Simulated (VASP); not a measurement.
# Au (P6_3/mmc) in VASP: a series of runs

Runs on Au. Level: r2SCAN. Tasks: single point.

Everything below comes from runs of VASP 6.6.1. Logs are shortened: lines on timing, memory, paths and dates and some standing lists are left out, and cuts for length are marked.

**1. The cell of the first run**

It takes space group P6_3/mmc (No. 194, hexagonal). The conventional cell has a = 2.890 Å, b = 2.890 Å, c = 4.865 Å, α = 90.00°, β = 90.00°, γ = 120.00°. Au (site symmetry -6m2) has 12 Au at 2.89 to 2.95 Å within 3.8 Å.

This isn't the form of Au at room conditions, which is fcc.

**2. Single point, r2SCAN**

Input file POSCAR:

```
Au
1.0
    2.8902928730      0.0000000000      0.0000000000
   -1.4451464365      2.5030670524      0.0000000000
    0.0000000000      0.0000000000      4.8647145825
Au
2
Direct
    0.3333333333      0.6666666667      0.7500000000
    0.6666666667      0.3333333333      0.2500000000
```

Input file INCAR.step1:

```
ALGO = Normal
EDIFF = 1E-4
ENCUT = 520
GGA = PE
ISMEAR = 0
LASPH = True
LCHARG = False
LREAL = False
LWAVE = True
NBANDS = 18
NELM = 60
PREC = Accurate
SIGMA = 0.1
```

Input file INCAR.step2:

```
ALGO = Normal
EDIFF = 1E-6
ENCUT = 520
ISIF = 2
ISMEAR = 0
ISTART = 1
LASPH = True
LCHARG = False
LMIXTAU = True
LREAL = False
LWAVE = False
METAGGA = R2SCAN
NBANDS = 18
NELM = 60
PREC = Accurate
SIGMA = 0.1
```

Input file KPOINTS:

```
k-points
0
Gamma
  18 18 10
```

Potentials or basis: VASP PAW PBE potentials, release 64 (Au).

Command:

```console
$ cat potpaw_PBE.64/Au/POTCAR > POTCAR
$ cp INCAR.step1 INCAR
$ mpirun -np 1 vasp_std > vasp.out
$ cp INCAR.step2 INCAR
$ mpirun -np 1 vasp_std > vasp.out
```

OUTCAR:

```text
EDIFF = 1E-6
   ENCUT = 520
   ISIF = 2
   ISMEAR = 0
   ISTART = 1
   LASPH = True
   LREAL = False
   METAGGA = R2SCAN
   NELM = 60
   PREC = Accurate

 ion  position               nearest neighbor table
   1  0.333  0.667  0.750-   2 2.95   2 2.95   2 2.95   2 2.95   2 2.95   2 2.95
   2  0.667  0.333  0.250-   1 2.95   1 2.95   1 2.95   1 2.95   1 2.95   1 2.95

  LATTYP: Found a hexagonal cell.
 ALAT       =     2.8902928730
 C/A-ratio  =     1.6831216753

  Lattice vectors:

 A1 = (   2.8902928730,   0.0000000000,   0.0000000000)
 A2 = (  -1.4451464365,   2.5030670524,   0.0000000000)
 A3 = (   0.0000000000,   0.0000000000,   4.8647145825)

Analysis of symmetry for initial positions (statically):
=====================================================================
 Subroutine PRICEL returns:
 Original cell was already a primitive cell.

 Routine SETGRP: Setting up the symmetry group for a
 hexagonal supercell.

 Subroutine GETGRP returns: Found 24 space group operations
 (whereof 12 operations were pure point group operations)
 out of a pool of 24 trial point group operations.

The static configuration has the point symmetry D_3d.
 The point group associated with its full space group is D_6h.

Analysis of symmetry for dynamics (positions and initial velocities):
=====================================================================
 Subroutine PRICEL returns:
 Original cell was already a primitive cell.

 Routine SETGRP: Setting up the symmetry group for a
 hexagonal supercell.

 Subroutine GETGRP returns: Found 24 space group operations
 (whereof 12 operations were pure point group operations)
 out of a pool of 24 trial point group operations.

The dynamic configuration has the point symmetry D_3d.
 The point group associated with its full space group is D_6h.

 Subroutine INISYM returns: Found 24 space group operations
 (whereof 12 operations are pure point group operations),
 and found     1 'primitive' translations

----------------------------------------------------------------------------------------

                                     Primitive cell

  volume of cell :      35.1942

  direct lattice vectors                    reciprocal lattice vectors
     2.890292873  0.000000000  0.000000000     0.345985699  0.199754936  0.000000000
    -1.445146436  2.503067052  0.000000000     0.000000000  0.399509873  0.000000000
     0.000000000  0.000000000  4.864714583     0.000000000  0.000000000  0.205561906

  length of vectors
[... 81 lines left out ...]
   NELM   =     60;   NELMIN=  2; NELMDL=  0     # of ELM steps
   EDIFF  = 0.1E-05   stopping-criterion for ELM
   LREAL  =      F    real-space projection
   EDIFFG = 0.1E-04   stopping-criterion for IOM
   NSW    =      0    number of steps for IOM
   IBRION =     -1    ionic relax: 0-MD 1-quasi-New 2-CG
   NFREE  =      0    steps in history (QN), initial steepest desc. (CG)
   ISIF   =      2    stress and relaxation
   ISYM   =      2    0-nonsym 1-usesym 2-fastsym
   POTIM  = 0.5000    time-step for ionic-motion
   TEBEG  =    0.0;   TEEND  =   0.0 temperature during run
   PSTRESS=    0.0 pullay stress
   NELECT =      22.0000    total number of electrons
   NUPDOWN=      -1.0000    fix difference up-down
   EMIN   =  10.00;   EMAX   =-10.00  energy-range for DOS
   EFERMI =   0.00;   METHOD = LEGACY
   ISMEAR =     0;   SIGMA  =   0.10  broadening in eV -4-tet -1-fermi 0-gaus
   EFERMI_NEDOS =   21; number of points for ismear=-14 and -15
   IALGO  =     38    algorithm
   IMIX   =      4    mixing-type and parameters
     AMIX     =   0.40;   BMIX     =  1.00
     AMIX_MAG =   1.60;   BMIX_MAG =  1.00
  volume/ion in A,a.u.               =      17.60       118.75
  Fermi-wavevector in a.u.,A,eV,Ry     =   1.399776  2.645193 26.658880  1.959372
  Thomas-Fermi vector in A             =   2.522802
   LORBIT       =      0    0 simple, 1 ext, 2 COOP (PROOUT), +10 PAW based schemes
   METAGGA = R2SCAN    functional components
   LHFCALC =     F    Hartree Fock is set to
   AEXX    =    0.0000 exact exchange contribution
   IVDW    =     0    specifies the selected vdW correction
   LEPSILON=     F    determine dielectric tensor
   LRPA    =     F    only Hartree local field effects (RPA)
 non-spin polarized calculation
 Gauss-broadening in eV      SIGMA  =   0.10
  energy-cutoff  :      520.00
  volume of cell :       35.19
 maximum number of plane-waves:       969
 NGX is ok and might be reduce to    24

 number of electron      22.0000003 magnetization

 Free energy of the ion-electron system (eV)
  ---------------------------------------------------
  ext. energy  EPLUGINS =         0.00000000
  ---------------------------------------------------
  free energy    TOTEN  =      -101.17433522 eV

  energy without entropy =     -101.17044159  energy(sigma->0) =     -101.17238841

 E-fermi :   8.7870     XC(G=0): -13.3964

 val. band max:        8.7867585060   @ k =   0.3889   0.0000   0.4000
 cond. band min:       8.8356711652   @ k =   0.4444   0.0000   0.5000
 fundamental gap:      0.0489126592
 Fermi energy:         8.7870483978

 k-point     1 :       0.0000    0.0000    0.0000
  band No.  band energies     occupation
      1      -0.9399      2.00000
      2       1.4094      2.00000
      3       3.8430      2.00000
      4       4.1287      2.00000
      5       4.1287      2.00000
      6       4.4252      2.00000
[... 481 lines left out ...]
      5       4.3505      2.00000
      6       4.5314      2.00000
[... 10 lines left out ...]
     17      21.3732      0.00000
     18      24.1382      0.00000

 [... further k-points ...]

------------------------ aborting loop because EDIFF is reached ----------------------------------------

  FORCE on cell =-STRESS in cart. coord.  units (eV):
  Direction    XX          YY          ZZ          XY          YZ          ZX
  --------------------------------------------------------------------------------------
  -------------------------------------------------------------------------------------
  Total        0.0580641      0.0580641      0.0543467      0.0000000      0.0000000      0.0000000
  in kB        2.6432993      2.6432993      2.4740695      0.0000000      0.0000000      0.0000000
  external PRESSURE =       2.5868894 kB  Pullay stress =       0.0000000 kB

 VOLUME and BASIS-vectors are now :
 -----------------------------------------------------------------------------
  energy-cutoff  :      520.00
  volume of cell :       35.19
      direct lattice vectors                 reciprocal lattice vectors
     2.890292873  0.000000000  0.000000000     0.345985699  0.199754936  0.000000000
    -1.445146436  2.503067052  0.000000000     0.000000000  0.399509873  0.000000000
     0.000000000  0.000000000  4.864714583     0.000000000  0.000000000  0.205561906

 POSITION                                       TOTAL-FORCE (eV/Angst)
 -----------------------------------------------------------------------------------
     -0.00000      1.66871      3.64854        -0.000000     -0.000000      0.000000
      1.44515      0.83436      1.21618         0.000000      0.000000      0.000000
 -----------------------------------------------------------------------------------
    total drift:                               -0.000000      0.000000     -0.000000

  FREE ENERGIE OF THE ION-ELECTRON SYSTEM (eV)
  ---------------------------------------------------
  free  energy   TOTEN  =      -101.1743352188 eV

  energy  without entropy=     -101.1704415919  energy(sigma->0) =     -101.17238841
```

OSZICAR.step1:

```text
N       E                     dE             d eps       ncg     rms          rms(c)
DAV:   1     0.123162634694E+03    0.12316E+03   -0.11641E+04  7992   0.118E+03
DAV:   2    -0.484682849867E+01   -0.12801E+03   -0.12211E+03  8484   0.261E+02
DAV:   3    -0.694228760305E+01   -0.20955E+01   -0.20833E+01  9472   0.336E+01
DAV:   4    -0.695117208505E+01   -0.88845E-02   -0.88835E-02  8886   0.231E+00
DAV:   5    -0.695125387060E+01   -0.81786E-04   -0.81785E-04  8896   0.236E-01    0.120E+01
DAV:   6    -0.645353870795E+01    0.49772E+00   -0.94548E-01  8302   0.893E+00    0.779E+00
DAV:   7    -0.642155411896E+01    0.31985E-01   -0.93620E-02  8750   0.279E+00    0.335E+00
DAV:   8    -0.641759897343E+01    0.39551E-02   -0.78704E-03  8324   0.718E-01    0.344E-01
DAV:   9    -0.641757196205E+01    0.27011E-04   -0.36014E-05  5480   0.543E-02
   1 F= -.64175720E+01 E0= -.64150821E+01  d E =-.497973E-02
```

It took 2.5 min on 1 thread of Intel Xeon 6975P-C (Granite Rapids), shared host; peak memory 0.24 GiB.

Results:

| Property | Result |
| --- | --- |
| Free energy | -101.1743 eV |
| Pressure | 0.3 GPa |
| Band gap on the k mesh | zero (bands 11 and 12 overlap by 7.15 eV) |

Caveat: the PAW data sets were made with another functional, which shifts forces and pressure a little; spin-orbit coupling is left out, which moves the levels of the heavy elements.

**3. Single point, r2SCAN**

This run uses another cell than the first one, of 17.77 Å³/atom.

Input file POSCAR:

```
Au
1.0
    2.9000000000      0.0000000000      0.0000000000
   -1.4500000000      2.5114736710      0.0000000000
    0.0000000000      0.0000000000      4.8800000000
Au
2
Direct
    0.3333333333      0.6666666667      0.7500000000
    0.6666666667      0.3333333333      0.2500000000
```

Input file INCAR.step1:

```
PREC = Accurate
ENCUT = 520
ISMEAR = 0
SIGMA = 0.1
LREAL = F
LASPH = T
NELM = 80
NBANDS = 18
GGA = PE
ALGO = Normal
EDIFF = 1E-4
LWAVE = T
LCHARG = F
```

Input file INCAR.step2:

```
PREC = Accurate
ENCUT = 520
EDIFF = 1E-6
ISMEAR = 0
SIGMA = 0.1
LREAL = F
LASPH = T
NELM = 80
ALGO = Normal
ISIF = 2
LWAVE = F
LCHARG = F
METAGGA = R2SCAN
LMIXTAU = T
NBANDS = 18
ISTART = 1
```

Input file KPOINTS:

```
regular mesh
0
Gamma
  18 18 10
```

Potentials or basis: VASP PAW PBE potentials, release 64 (Au).

Command:

```console
$ cat potpaw_PBE.64/Au/POTCAR > POTCAR
$ cp INCAR.step1 INCAR
$ mpirun -np 1 vasp_std > vasp.out
$ cp INCAR.step2 INCAR
$ mpirun -np 1 vasp_std > vasp.out
```

Run time: 2.4 min. Hardware: 1 thread of Intel Xeon 6975P-C (Granite Rapids), shared host; peak memory 0.24 GiB.

Results (log left out):

```yaml
Free_energy: -101.1734 eV
Pressure: -1.2 GPa
Band_gap_on_the_k_mesh: zero (bands 11 and 12 overlap by 7.08 eV)
```

Stress tensor (GPa, compression positive):
```
-1.25  0.00  0.00
 0.00 -1.25  0.00
 0.00  0.00 -1.14
```

Levels at points of the mesh, in eV from the Fermi level:
| k point | band 7 | band 8 | band 9 | band 10 | band 11 | band 12 | band 13 | band 14 | band 15 | band 16 |
| --- | --- | --- | --- | --- | --- | --- | --- | --- | --- | --- |
| (0.00, 0.00, 0.00) | -4.31 | -3.64 | -3.64 | -2.34 | -2.34 | -0.78 | 2.54 | 15.48 | 16.47 | 17.59 |
| (0.50, 0.00, 0.00) | -3.62 | -2.13 | -2.02 | -1.85 | 0.44 | 1.57 | 5.94 | 7.39 | 7.51 | 10.78 |
| (0.00, 0.00, 0.50) | -4.64 | -4.64 | -2.79 | -2.79 | -2.79 | -2.79 | 10.82 | 10.82 | 15.73 | 15.73 |
| (0.50, 0.00, 0.50) | -2.50 | -2.50 | -1.92 | -1.92 | 0.70 | 0.70 | 3.93 | 3.93 | 13.68 | 13.68 |

Caveat: the PAW data sets were made with another functional, which shifts forces and pressure a little; spin-orbit coupling is left out, which moves the levels of the heavy elements.

The gap in the log of VASP goes by the Fermi energy; the results here count the filled bands.